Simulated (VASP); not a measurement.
# AlH3 (I4_1/amd) in VASP: further runs

AlH3 is run at these levels: PBE; tasks: single point, relaxation of cell and atoms.

Everything below comes from runs of VASP 6.6.1. Logs are shortened: lines on timing, memory, paths and dates and some standing lists are left out, and cuts for length are marked.

### 1 The cell of the first run

Symmetry: I4_1/amd, No. 141, tetragonal system. The conventional cell has a = 6.425 Å, b = 6.425 Å, c = 3.507 Å, α = 90.00°, β = 90.00°, γ = 90.00°. Al (site symmetry -4m2) has 6 H at 1.67 to 1.75 Å within 2.2 Å. Within 2.3 Å of H (site symmetry -4m2) lie 2 Al at 1.75 Å and 4 H at 2.08 Å. Within 2.2 Å of H (site symmetry 2/m) lie 2 Al at 1.67 Å and 2 H at 2.08 Å.

The cell was built from a structure type or drawn by symmetry, and may not be a known phase.

### 2 Single point, PBE

The input, INCAR:

```
SYSTEM = AlH3
PREC = Accurate
ENCUT = 520
EDIFF = 1E-6
ISMEAR = 0
SIGMA = 0.1
LREAL = .FALSE.
LASPH = .TRUE.
NELM = 100
ALGO = Normal
ISIF = 2
LWAVE = .FALSE.
LCHARG = .TRUE.
GGA = PE
LELF = .TRUE.
LVHAR = .TRUE.
NBANDS = 16
```

The input, KPOINTS:

```
Automatic mesh
0
G
  6 6 6
  0 0 0
```

The input, POSCAR:

```
AlH3
1.0
   -3.2126172000      3.2126172000      1.7537305700
    3.2126172000     -3.2126172000      1.7537305700
    3.2126172000      3.2126172000     -1.7537305700
Al H
2 6
Direct
    0.0000000000      0.0000000000      0.0000000000
    0.7500000000      0.2500000000      0.5000000000
    0.5000000000      0.5000000000      0.0000000000
    0.8750000000      0.6250000000      0.7500000000
    0.8750000000      0.1250000000      0.2500000000
    0.8750000000      0.1250000000      0.7500000000
    0.3750000000      0.1250000000      0.2500000000
    0.2500000000      0.7500000000      0.5000000000
```

Potentials or basis: VASP PAW PBE potentials, release 64 (Al, H).

The run is started by

```console
$ cat potpaw_PBE.64/Al/POTCAR potpaw_PBE.64/H/POTCAR > POTCAR
$ mpirun -np 1 vasp_std > vasp.out
```

OUTCAR:

```text
SYSTEM = AlH3
   PREC = Accurate
   ENCUT = 520
   EDIFF = 1E-6
   ISMEAR = 0
   LREAL = .FALSE.
   LASPH = .TRUE.
   NELM = 100
   ISIF = 2
   GGA = PE

 ion  position               nearest neighbor table
   1  0.000  0.000  0.000-   4 1.67   7 1.67   6 1.67   5 1.67   3 1.75   3 1.75   2 3.33   2 3.33
                             2 3.33   2 3.33
   2  0.750  0.250  0.500-   4 1.67   7 1.67   6 1.67   5 1.67   8 1.75   8 1.75   1 3.33   1 3.33
                             1 3.33   1 3.33
   3  0.500  0.500  0.000-   1 1.75   1 1.75
   4  0.875  0.625  0.750-   1 1.67   2 1.67
   5  0.875  0.125  0.250-   1 1.67   2 1.67
   6  0.875  0.125  0.750-   1 1.67   2 1.67
   7  0.375  0.125  0.250-   1 1.67   2 1.67
   8  0.250  0.750  0.500-   2 1.75   2 1.75

  LATTYP: Found a body centered tetragonal cell.
 ALAT       =     6.4252344000
 C/A-ratio  =     0.5458884333

  Lattice vectors:

 A1 = (  -3.2126172000,   3.2126172000,   1.7537305700)
 A2 = (   3.2126172000,  -3.2126172000,   1.7537305700)
 A3 = (   3.2126172000,   3.2126172000,  -1.7537305700)

Analysis of symmetry for initial positions (statically):
=====================================================================
 Subroutine PRICEL returns:
 Original cell was already a primitive cell.

 Routine SETGRP: Setting up the symmetry group for a
 body centered tetragonal supercell.

 Subroutine GETGRP returns: Found 16 space group operations
 (whereof  8 operations were pure point group operations)
 out of a pool of 16 trial point group operations.

The static configuration has the point symmetry D_2d.
 The point group associated with its full space group is D_4h.

Analysis of symmetry for dynamics (positions and initial velocities):
=====================================================================
 Subroutine PRICEL returns:
 Original cell was already a primitive cell.

 Routine SETGRP: Setting up the symmetry group for a
 body centered tetragonal supercell.

 Subroutine GETGRP returns: Found 16 space group operations
 (whereof  8 operations were pure point group operations)
 out of a pool of 16 trial point group operations.

The dynamic configuration has the point symmetry D_2d.
 The point group associated with its full space group is D_4h.

 Subroutine INISYM returns: Found 16 space group operations
 (whereof  8 operations are pure point group operations),
 and found     1 'primitive' translations

----------------------------------------------------------------------------------------

                                     Primitive cell

  volume of cell :      72.4004

  direct lattice vectors                    reciprocal lattice vectors
    -3.212617200  3.212617200  1.753730570     0.000000000  0.155636345  0.285106509
     3.212617200 -3.212617200  1.753730570     0.155636345  0.000000000  0.285106509
     3.212617200  3.212617200 -1.753730570     0.155636345  0.155636345  0.000000000

  length of vectors
     4.870050252  4.870050252  4.870050252     0.324820556  0.324820556  0.220103030

  position of ions in fractional coordinates (direct lattice)
     0.000000000  0.000000000  0.000000000
     0.750000000  0.250000000  0.500000000
     0.500000000  0.500000000  0.000000000
     0.875000000  0.625000000  0.750000000
     0.875000000  0.125000000  0.250000000
     0.875000000  0.125000000  0.750000000
     0.375000000  0.125000000  0.250000000
     0.250000000  0.750000000  0.500000000

  ion indices of the primitive-cell ions
   primitive index   ion index
                 1           1
                 2           2
                 3           3
                 4           4
                 5           5
                 6           6
                 7           7
                 8           8

----------------------------------------------------------------------------------------

 KPOINTS: Automatic mesh

Automatic generation of k-mesh.
 Grid dimensions read from file:
 generate k-points for:    6    6    6

 Generating k-lattice:

  Cartesian coordinates                     Fractional coordinates (reciprocal lattice)
     0.000000000  0.025939391  0.047517751     0.166666667  0.000000000  0.000000000
     0.025939391  0.000000000  0.047517751     0.000000000  0.166666667  0.000000000
     0.025939391  0.025939391  0.000000000     0.000000000  0.000000000  0.166666667

  Length of vectors
     0.054136759  0.054136759  0.036683838

  Shift w.r.t. Gamma in fractional coordinates (k-lattice)
     0.000000000  0.000000000  0.000000000

 Subroutine IBZKPT returns following result:
 ===========================================

 Found     30 irreducible k-points:

 Following reciprocal coordinates:
            Coordinates               Weight
  0.000000  0.000000  0.000000      1.000000
  0.166667  0.000000 -0.000000      8.000000
  0.333333  0.000000  0.000000      8.000000
  0.500000  0.000000 -0.000000      4.000000
  0.166667  0.166667 -0.000000      8.000000
  0.333333  0.166667 -0.000000     16.000000
[... 16 lines left out ...]
 -0.333333 -0.333333  0.166667      8.000000
 -0.166667 -0.333333  0.166667      8.000000
 [... further k-points ...]
   k-points           NKPTS =     30   k-points in BZ     NKDIM =     30   number of bands    NBANDS=     16
   number of dos      NEDOS =    301   number of ions     NIONS =      8
   total plane-waves  NPLWV =  46656
   dimension x,y,z NGX =    36 NGY =   36 NGZ =   36
   dimension x,y,z NGXF=    72 NGYF=   72 NGZF=   72
   ions per type =               2   6
   NGX,Y,Z   is equivalent  to a cutoff of  12.29, 12.29, 12.29 a.u.
   NGXF,Y,Z  is equivalent  to a cutoff of  24.58, 24.58, 24.58 a.u.
 SYSTEM =  AlH3
   PREC   = accura    normal or accurate (medium, high low for compatibility)
   ISTART =      0    job   : 0-new  1-cont  2-samecut
   ICHARG =      2    charge: 1-file 2-atom 10-const
   ISPIN  =      1    spin polarized calculation?
   LNONCOLLINEAR =      F non collinear calculations
   LSORBIT =      F    spin-orbit coupling
   LASPH  =      T    aspherical Exc in radial PAW
   ENCUT  =  520.0 eV  38.22 Ry    6.18 a.u.   9.06  9.06  9.06*2*pi/ulx,y,z
   NELM   =    100;   NELMIN=  2; NELMDL= -5     # of ELM steps
   EDIFF  = 0.1E-05   stopping-criterion for ELM
   LREAL  =      F    real-space projection
[... 18 lines left out ...]
     AMIX_MAG =   1.60;   BMIX_MAG =  1.00
  volume/ion in A,a.u.               =       9.05        61.07
  Fermi-wavevector in a.u.,A,eV,Ry     =   0.899266  1.699367 11.002757  0.808680
  Thomas-Fermi vector in A             =   2.022079
   LORBIT       =      0    0 simple, 1 ext, 2 COOP (PROOUT), +10 PAW based schemes
   GGA     = PE    functional components
   LHFCALC =     F    Hartree Fock is set to
   AEXX    =    0.0000 exact exchange contribution
   IVDW    =     0    specifies the selected vdW correction
   LEPSILON=     F    determine dielectric tensor
   LRPA    =     F    only Hartree local field effects (RPA)
 non-spin polarized calculation
 Gauss-broadening in eV      SIGMA  =   0.10
  energy-cutoff  :      520.00
  volume of cell :       72.40
 maximum number of plane-waves:      1982
   NGX = 19   NGY = 19   NGZ = 19

 number of electron      12.0000006 magnetization

 Free energy of the ion-electron system (eV)
  ---------------------------------------------------
  ext. energy  EPLUGINS =         0.00000000
  ---------------------------------------------------
  free energy    TOTEN  =       -26.44597385 eV

  energy without entropy =      -26.44597385  energy(sigma->0) =      -26.44597385

 E-fermi :   2.7783     XC(G=0):  -8.3010

 val. band max:        2.2807688443   @ k =  -0.3333   0.5000   0.3333
 cond. band min:       3.6535062500   @ k =   0.5000   0.0000  -0.0000
 fundamental gap:      1.3727374056
 Fermi energy:         2.7783163409

 k-point     1 :       0.0000    0.0000    0.0000
  band No.  band energies     occupation
      1      -7.9372      2.00000
      2      -2.8029      2.00000
      3      -2.7285      2.00000
      4      -2.7285      2.00000
      5       0.2483      2.00000
      6       2.0392      2.00000
[... 8 lines left out ...]
     15      12.0875      0.00000
     16      12.0875      0.00000

 k-point     2 :       0.1667    0.0000   -0.0000
  band No.  band energies     occupation
      1      -7.5654      2.00000
      2      -3.4227      2.00000
      3      -2.6918      2.00000
      4      -1.7596      2.00000
      5      -0.1840      2.00000
      6       0.9836      2.00000
[... 8 lines left out ...]
     15      12.9123      0.00000
     16      14.8630      0.00000

 k-point     3 :       0.3333    0.0000    0.0000
  band No.  band energies     occupation
      1      -6.4992      2.00000
      2      -3.5606      2.00000
      3      -2.5955      2.00000
      4      -2.3119      2.00000
      5      -0.9316      2.00000
      6       0.4238      2.00000
[... 8 lines left out ...]
     15      13.7955      0.00000
     16      14.3892      0.00000

 k-point     4 :       0.5000    0.0000   -0.0000
  band No.  band energies     occupation
      1      -5.3123      2.00000
      2      -4.1490      2.00000
      3      -2.9080      2.00000
      4      -2.5345      2.00000
      5      -1.7983      2.00000
      6       1.0250      2.00000
[... 8 lines left out ...]
     15      13.0324      0.00000
     16      13.2899      0.00000

 k-point     5 :       0.1667    0.1667   -0.0000
  band No.  band energies     occupation
      1      -6.6557      2.00000
      2      -3.2785      2.00000
      3      -2.4771      2.00000
      4      -2.1997      2.00000
      5      -0.7061      2.00000
      6      -0.2082      2.00000
[... 8 lines left out ...]
     15      13.5359      0.00000
     16      15.1870      0.00000

 k-point     6 :       0.3333    0.1667   -0.0000
  band No.  band energies     occupation
      1      -5.3435      2.00000
      2      -3.9524      2.00000
      3      -3.0933      2.00000
      4      -2.8022      2.00000
      5      -1.3676      2.00000
      6       0.7199      2.00000
[... 8 lines left out ...]
     15      12.8196      0.00000
     16      14.0595      0.00000
[... 267 lines left out ...]
 k-point    21 :      -0.3333    0.5000    0.1667
  band No.  band energies     occupation
      1      -6.3088      2.00000
      2      -5.4881      2.00000
      3      -2.8553      2.00000
      4      -2.2006      2.00000
      5      -0.4402      2.00000
      6       1.7317      2.00000
[... 8 lines left out ...]
     15      13.0218      0.00000
     16      13.4590      0.00000

 k-point    22 :      -0.1667    0.5000    0.1667
  band No.  band energies     occupation
      1      -5.6464      2.00000
      2      -4.5169      2.00000
      3      -2.8456      2.00000
      4      -2.7022      2.00000
      5      -1.6193      2.00000
      6       1.4297      2.00000
[... 8 lines left out ...]
     15      12.8796      0.00000
     16      13.9338      0.00000

 k-point    23 :      -0.3333   -0.3333    0.1667
  band No.  band energies     occupation
      1      -5.2156      2.00000
      2      -4.8697      2.00000
      3      -2.9415      2.00000
      4      -2.6828      2.00000
      5      -1.9730      2.00000
      6       1.5504      2.00000
[... 8 lines left out ...]
     15      12.3045      0.00000
     16      13.5807      0.00000

 k-point    24 :      -0.1667   -0.3333    0.1667
  band No.  band energies     occupation
      1      -5.5647      2.00000
      2      -3.5371      2.00000
      3      -2.8547      2.00000
      4      -2.5416      2.00000
      5      -2.0337      2.00000
      6       0.3376      2.00000
[... 8 lines left out ...]
     15      13.0080      0.00000
     16      13.2869      0.00000

 [... further k-points ...]
[... 5 lines left out ...]
  --------------------------------------------------------------------------------------
  -------------------------------------------------------------------------------------
  Total        4.4476906      4.4476906     -1.0651011      0.0000000      0.0000000      0.0000000
  in kB       98.4247518     98.4247518    -23.5700542      0.0000000      0.0000000      0.0000000
  external PRESSURE =      57.7598165 kB  Pullay stress =       0.0000000 kB

 VOLUME and BASIS-vectors are now :
 -----------------------------------------------------------------------------
  energy-cutoff  :      520.00
  volume of cell :       72.40
      direct lattice vectors                 reciprocal lattice vectors
    -3.212617200  3.212617200  1.753730570     0.000000000  0.155636345  0.285106509
     3.212617200 -3.212617200  1.753730570     0.155636345  0.000000000  0.285106509
     3.212617200  3.212617200 -1.753730570     0.155636345  0.155636345  0.000000000

 POSITION                                       TOTAL-FORCE (eV/Angst)
 -----------------------------------------------------------------------------------
      0.00000      0.00000      0.00000        -0.000000     -0.000000      0.000000
      0.00000      3.21262      0.87687         0.000000      0.000000     -0.000000
      0.00000      0.00000      1.75373         0.000000     -0.000000      0.000000
      1.60631      3.21262      1.31530         0.000000     -0.000000      0.000000
     -1.60631      3.21262      1.31530         0.000000     -0.000000      0.000000
      0.00000      4.81893      0.43843         0.000000     -0.000000      0.000000
      0.00000      1.60631      0.43843         0.000000     -0.000000      0.000000
      3.21262      0.00000      0.87687         0.000000     -0.000000      0.000000
 -----------------------------------------------------------------------------------
    total drift:                                0.000000      0.000000      0.000000

  FREE ENERGIE OF THE ION-ELECTRON SYSTEM (eV)
  ---------------------------------------------------
  free  energy   TOTEN  =       -26.4459738464 eV

  energy  without entropy=      -26.4459738464  energy(sigma->0) =      -26.44597385
```

It took 19 s on 1 thread of Intel Xeon 6975P-C (Granite Rapids), shared host; peak memory 0.2 GiB.

Results:

```yaml
Free_energy: -26.4460 eV
Pressure: 5.8 GPa
Band_gap_on_the_k_mesh: 1.37 eV (least direct gap 2.63 eV)
```

Caveat: the cell stands under pressure. A k mesh can miss the band edges.

### 3 Single point, PBE

This run uses another cell than the first one, of 9.93 Å³/atom.

The input, INCAR:

```
  PREC = Accurate
  ENCUT = 520
  EDIFF = 1E-6
  ISMEAR = 0
  SIGMA = 0.1
  LREAL = False
  LASPH = True
  NELM = 100
  ALGO = Normal
  ISIF = 2
  LWAVE = False
  LCHARG = False
  GGA = PE
  NBANDS = 16
```

The input, KPOINTS:

```
regular mesh
0
Gamma
  6 6 6
```

POSCAR: that of step 2 with these lines changed.

```diff
@@ -2,5 +2,5 @@
 1.0
-   -3.2126172000      3.2126172000      1.7537305700
-    3.2126172000     -3.2126172000      1.7537305700
-    3.2126172000      3.2126172000     -1.7537305700
+   -3.4276432261      3.4276432261      1.6905623672
+    3.4276432261     -3.4276432261      1.6905623672
+    3.4276432261      3.4276432261     -1.6905623672
 Al H
```

Potentials or basis: VASP PAW PBE potentials, release 64 (Al, H).

The run is started by

```console
$ cat potpaw_PBE.64/Al/POTCAR potpaw_PBE.64/H/POTCAR > POTCAR
$ mpirun -np 1 vasp_std > vasp.out
```

It took 25 s on 1 thread of Intel Xeon 6975P-C (Granite Rapids), shared host; peak memory 0.23 GiB.

It converged, with:

```yaml
Free_energy: -26.7553 eV
Pressure: -0.1 GPa
Band_gap_on_the_k_mesh: 1.39 eV (least direct gap 2.46 eV)
```

Levels at points of the mesh, in eV from the valence-band top:
```csv
k point,band 4,band 5,band 6,band 7,band 8,band 9
"(0.00, 0.00, 0.00)",-4.29,-1.36,-0.16,3.50,4.58,4.58
"(0.50, 0.00, 0.00)",-3.82,-3.81,-1.07,1.39,3.15,5.15
"(0.50, 0.50, 0.00)",-3.17,-1.84,-1.84,4.41,4.41,5.83
"(0.50, 0.50, 0.50)",-4.98,-0.49,-0.49,5.92,5.92,6.51
```

A k mesh can miss the band edges.

### 4 Relaxation of cell and atoms, PBE

The input, INCAR:

```
SYSTEM = AlH3
PREC = Accurate
ENCUT = 600
EDIFF = 1E-6
ISMEAR = 0
SIGMA = 0.1
LREAL = .FALSE.
LASPH = .TRUE.
NELM = 100
ALGO = Normal
ISIF = 3
LWAVE = .FALSE.
LCHARG = .FALSE.
GGA = PE
IBRION = 2
NSW = 90
EDIFFG = -0.04
```

The input, KPOINTS:

```
Automatic mesh
0
G
  6 6 6
  0 0 0
```

POSCAR: that of step 3 with these lines changed.

```diff
@@ -2,5 +2,5 @@
 1.0
-   -3.4276432261      3.4276432261      1.6905623672
-    3.4276432261     -3.4276432261      1.6905623672
-    3.4276432261      3.4276432261     -1.6905623672
+   -3.2126172000      3.2126172000      1.7537305700
+    3.2126172000     -3.2126172000      1.7537305700
+    3.2126172000      3.2126172000     -1.7537305700
 Al H
```

The run is started by

```console
$ cat potpaw_PBE.64/Al/POTCAR potpaw_PBE.64/H/POTCAR > POTCAR
$ mpirun -np 1 vasp_std > vasp.out
```

Wall time 79 s (1 thread of Intel Xeon 6975P-C (Granite Rapids), shared host); peak memory 0.24 GiB.

The run converged. Its results:

| Quantity | Value |
| --- | --- |
| Free energy | -26.7543 eV |
| Relaxed volume | 9.93 Å³/atom |
| Relaxed cell | a = 5.134 Å, b = 5.134 Å, c = 5.134 Å, α = 96.23°, β = 96.23°, γ = 141.54° |
| Space group after relaxing (to 0.1 Å) | I4_1/amd (No. 141) |
| Energy gained by relaxing | 38.2 meV/atom |
| Ionic steps | 6 |
| Pressure after relaxing | -0.1 GPa |
| Band gap on the k mesh | 1.39 eV (least direct gap 2.46 eV) |

Step by step:
```tsv
step	energy change (eV)	largest force (eV/Å)	pressure (GPa)	volume (Å³)
1	0.0000	0.0000	5.89	72.40
2	-0.1925	0.0000	2.48	75.91
3	-0.2868	0.0000	-0.96	80.52
4	-0.2877	0.0000	-1.26	80.99
5	-0.3021	0.0000	-0.58	80.08
6	-0.3052	0.0000	-0.09	79.46
```

Final structure:
```cif
data_structure
_symmetry_space_group_name_H-M 'P 1'
_symmetry_Int_Tables_number 1
_cell_length_a 5.1338
_cell_length_b 5.1338
_cell_length_c 5.1338
_cell_angle_alpha 96.228
_cell_angle_beta 96.228
_cell_angle_gamma 141.538
_cell_volume 79.46
loop_
_atom_site_label
_atom_site_type_symbol
_atom_site_fract_x
_atom_site_fract_y
_atom_site_fract_z
_atom_site_occupancy
Al1 Al 0.00000 0.00000 0.00000 1
Al2 Al 0.75000 0.25000 0.50000 1
H1 H 0.50000 0.50000 0.00000 1
H2 H 0.87500 0.62500 0.75000 1
H3 H 0.87500 0.12500 0.25000 1
H4 H 0.87500 0.12500 0.75000 1
H5 H 0.37500 0.12500 0.25000 1
H6 H 0.25000 0.75000 0.50000 1
```

Levels at points of the mesh, in eV from the valence-band top:
| k point | band 2 | band 3 | band 4 | band 5 | band 6 | band 7 | band 8 | band 9 | band 10 | band 11 |
| --- | --- | --- | --- | --- | --- | --- | --- | --- | --- | --- |
| (0.00, 0.00, 0.00) | -5.52 | -4.29 | -4.29 | -1.36 | -0.16 | 3.50 | 4.58 | 4.58 | 5.29 | 6.18 |
| (0.50, 0.00, 0.00) | -5.59 | -4.84 | -3.82 | -3.81 | -1.07 | 1.39 | 3.15 | 5.15 | 5.48 | 6.49 |
| (0.50, 0.50, 0.00) | -8.09 | -3.17 | -3.17 | -1.84 | -1.84 | 4.41 | 4.41 | 5.83 | 5.83 | 7.68 |
| (0.50, 0.50, 0.50) | -7.65 | -4.98 | -4.98 | -0.50 | -0.50 | 5.92 | 5.92 | 6.51 | 6.51 | 7.54 |

### 5 The runs side by side

| task | cell | cutoff (eV) | gap on the mesh (eV) | pressure (GPa) |
| --- | --- | --- | --- | --- |
| single point | a = 4.870 Å, angles 97.5, 97.5, 137.8°, 8 atoms | 520 | 1.37 | 5.8 |
| single point | a = 5.134 Å, angles 96.2, 96.2, 141.5°, 8 atoms | 520 | 1.39 | -0.1 |
| relaxation of cell and atoms | relaxed from a = 4.870 Å, angles 97.5, 97.5, 137.8°, 8 atoms | 600 | 1.39 | -0.1 |

Alike in all rows: level PBE; potentials or basis VASP PAW PBE potentials, release 64 (Al, H); no spin polarisation; k mesh 6 × 6 × 6; smearing gaussian 0.1 eV.

Caveats: the cell stands under pressure (at least some runs).

Absolute energies hang on the potentials; compare differences alone.
